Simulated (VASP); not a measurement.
**LiCl: relaxation of shape and atoms at fixed volume with PBE**

The system is LiCl.

```
CELL_PARAMETERS angstrom
6.27881 0.00000 0.00000
0.00000 6.27881 0.00000
0.00000 0.00000 3.90266
ATOMIC_POSITIONS crystal
Li 0.67164 0.67164 0.00000
Li 0.82836 0.17164 0.50000
Li 0.32836 0.32836 0.00000
Li 0.17164 0.82836 0.50000
Cl 0.80365 0.80365 0.50000
Cl 0.69635 0.30365 0.00000
Cl 0.19635 0.19635 0.50000
Cl 0.30365 0.69635 0.00000
```

| Property | Result |
| --- | --- |
| Program | VASP 6.6.1 |
| Task | relaxation of shape and atoms at fixed volume |
| Functional | PBE |
| Potentials or basis | VASP PAW PBE potentials, release 64 (Li_sv, Cl) |
| Cutoff | 600 eV |
| k mesh | 4 × 4 × 6 |
| Occupations | gaussian, width 0.02 eV |
| Spin | no spin polarisation |
| Dipole correction | no |
| Further INCAR settings | ALGO = Normal; EDIFF = 1e-06; IBRION = 2; EDIFFG = -0.01; NSW = 50; ISIF = 4 |

```
Energy gained by relaxing    : 0.7 meV/atom
Ionic steps                  : 10
Pressure after relaxing      : 3.1 GPa
Largest force after relaxing : 0.004 eV/Å
Band gap on the k mesh       : 6.19 eV
```

Forces in eV/Å, atoms in the order of the input:
```
Li   0.002  0.002  0.000
Li  -0.002  0.002  0.000
Li  -0.002 -0.002  0.000
Li   0.002 -0.002  0.000
Cl   0.003  0.003  0.000
Cl  -0.003  0.003  0.000
Cl  -0.003 -0.003  0.000
Cl   0.003 -0.003  0.000
```

The path:
```tsv
step	energy change (eV)	largest force (eV/Å)	pressure (GPa)	volume (Å³)
1	0.0000	0.0257	3.48	153.86
2	-0.0003	0.0245	3.47	153.86
3	-0.0012	0.0222	3.44	153.86
4	-0.0026	0.0187	3.38	153.86
5	-0.0045	0.0145	3.26	153.86
6	-0.0049	0.0269	3.00	153.86
7	-0.0052	0.0220	3.11	153.86
8	-0.0046	0.0485	3.07	153.86
9	-0.0054	0.0107	3.09	153.86
10	-0.0056	0.0038	3.08	153.86
```

Final structure:
```
CELL_PARAMETERS angstrom
6.18122 0.00000 0.00000
0.00000 6.18122 0.00000
0.00000 0.00000 4.02686
ATOMIC_POSITIONS crystal
Li 0.67417 0.67417 0.00000
Li 0.82583 0.17416 0.50000
Li 0.32583 0.32583 0.00000
Li 0.17416 0.82583 0.50000
Cl 0.79854 0.79854 0.50000
Cl 0.70146 0.29854 0.00000
Cl 0.20146 0.20146 0.50000
Cl 0.29854 0.70146 0.00000
```

Levels at points of the mesh, in eV from the valence-band top:
```tsv
k point	band 16	band 17	band 18	band 19	band 20	band 21	band 22	band 23	band 24	band 25
(0.00, 0.00, 0.00)	-0.82	-0.36	-0.02	0.00	0.00	6.19	7.97	8.09	8.54	8.54
(0.50, 0.00, 0.00)	-0.75	-0.59	-0.59	-0.17	-0.17	7.45	7.45	8.06	8.06	9.69
(0.50, 0.50, 0.00)	-0.87	-0.82	-0.82	-0.53	-0.53	7.46	7.46	7.91	7.91	9.46
(0.00, 0.00, 0.50)	-1.14	-0.80	-0.80	-0.68	-0.68	8.37	8.37	9.30	9.30	9.54
(0.50, 0.00, 0.50)	-0.86	-0.67	-0.67	-0.34	-0.34	8.14	8.14	8.54	8.54	8.84
(0.50, 0.50, 0.50)	-0.72	-0.66	-0.66	-0.37	-0.37	7.22	7.22	7.72	7.72	9.14
```

It took 5.2 min on 1 thread of Intel(R) Xeon(R) 6975P-C (Granite Rapids), on a shared host, peak memory 0.31 GiB.

Caveat: the cutoff is under 1.25 times the usual one of these potentials, so pressure, stress and relaxed cells hold a basis-set (Pulay) error. A k mesh can miss the band edges.
